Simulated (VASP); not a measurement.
HoSiI4:

```
Ho Si I
1.0
     0.00000    4.82351    4.82351
     4.82351    0.00000    4.82351
     4.82351    4.82351    0.00000
Ho Si I
1 1 4
Direct
  0.75000 0.75000 0.75000
  0.00000 0.00000 0.00000
  0.87481 0.37506 0.37506
  0.37506 0.37506 0.37506
  0.37506 0.87481 0.37506
  0.37506 0.37506 0.87481
```

The cell was built from a structure type or drawn by symmetry, and may not be a known phase.

```yaml
Program: VASP 6.6.1
Task: relaxation of cell and atoms
Functional: PBE
Potentials_or_basis: VASP PAW PBE potentials, release 64 (Ho_3, Si, I), 4f in core
Cutoff: 500 eV
k_mesh: 3 × 3 × 3
Occupations: gaussian, width 0.2 eV
Spin: no spin polarisation
```

At the start: pressure -1.4 GPa; volume 37.41 Å³/atom.

Q: How do energy, volume and symmetry change on relaxing?

A: Over 3 steps the energy falls by 11.3 meV/atom and the volume is 34.98 Å³/atom (-6.5 %); space group F-43m (No. 216, to 0.1 Å) before and after.

Step by step:
```
step  energy change (eV)  largest force (eV/Å)  pressure (GPa)  volume (Å³)
   1              0.0000                0.0317           -1.37       224.45
   2             -0.0606                0.0026           -0.48       214.21
   3             -0.0676                0.0122           -0.02       209.85
```

Final structure:
```yaml
crystal:
  lattice:
    - [0.00000, 4.71658, 4.71658]
    - [4.71658, 0.00000, 4.71658]
    - [4.71658, 4.71658, 0.00000]
  atoms:
    - { symbol: Ho, position: [0.75000, 0.75000, 0.75000] }
    - { symbol: Si, position: [0.00000, 0.00000, 0.00000] }
    - { symbol: I, position: [0.87442, 0.37519, 0.37519] }
    - { symbol: I, position: [0.37519, 0.37519, 0.37519] }
    - { symbol: I, position: [0.37519, 0.87442, 0.37519] }
    - { symbol: I, position: [0.37519, 0.37519, 0.87442] }
```

Caveat: the k points lie up to 0.38 Å⁻¹ apart in the final cell, too coarse for converged energies and pressures of a metal; an odd number of electrons without spin polarisation forces a metal; a magnetic or distorted state may lie lower; the run has no spin polarisation.

The PBE cell relaxation behind this (6 atoms in its input) took 76 s on one MPI rank of Intel Xeon 6975P-C (Granite Rapids). Launch command: `mpirun -np 1 vasp_std > vasp.out`. The host was shared, so the time is rough.
